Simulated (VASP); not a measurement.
A run of VASP 6.6.1 is set up as follows.

INCAR

```
ALGO = Normal ; EDIFF = 1E-7
ENCUT = 520 ; GGA = PE
ISIF = 2 ; ISMEAR = 0
IVDW = 12 ; LASPH = T
LCHARG = T ; LELF = T
LREAL = F ; LVHAR = T
LWAVE = F ; NBANDS = 11
NELM = 60 ; PREC = Accurate
SIGMA = 0.05
```

The input KPOINTS:

```
k-points
0
Gamma
  15 15 15
```

The input POSCAR:

```
C
1.0
    1.2324809262      0.7115731945      3.3609366220
   -1.2324809262      0.7115731945      3.3609366220
    0.0000000000     -1.4231463891      3.3609366220
C
2
Direct
    0.1572183986      0.1572183986      0.1782984507
    0.8427816014      0.8427816014      0.8217015493
```

Potentials or basis: VASP PAW PBE potentials, release 64 (C).

Launch:

```sh
$ cat potpaw_PBE.64/C/POTCAR > POTCAR
$ mpirun -np 1 vasp_std > vasp.out
```

Q: What does it give for the dispersion energy per atom?

A: -0.156 eV.

Q: Estimate the largest force.

A: 3.523 eV/Å.

Stress tensor (GPa, compression positive):
```
-3.38  0.00  0.00
 0.00  9.89 -1.50
 0.00 -1.50 -0.37
```

Caveat: the cell differs from its parent crystal (atoms displaced along several vibrational modes); the stress differs along the axes, from -3 to 10 GPa; forces of over 1 eV/Å act on the atoms, so gaps and moduli don't describe the material at rest.

Time and hardware: the PBE+D3(BJ) single point behind this (2 atoms in its input) took 4.2 min of wall time on one MPI rank of Intel Xeon Platinum 8259CL (Skylake/Cascade Lake). The host was shared with other jobs, which can slow a run.
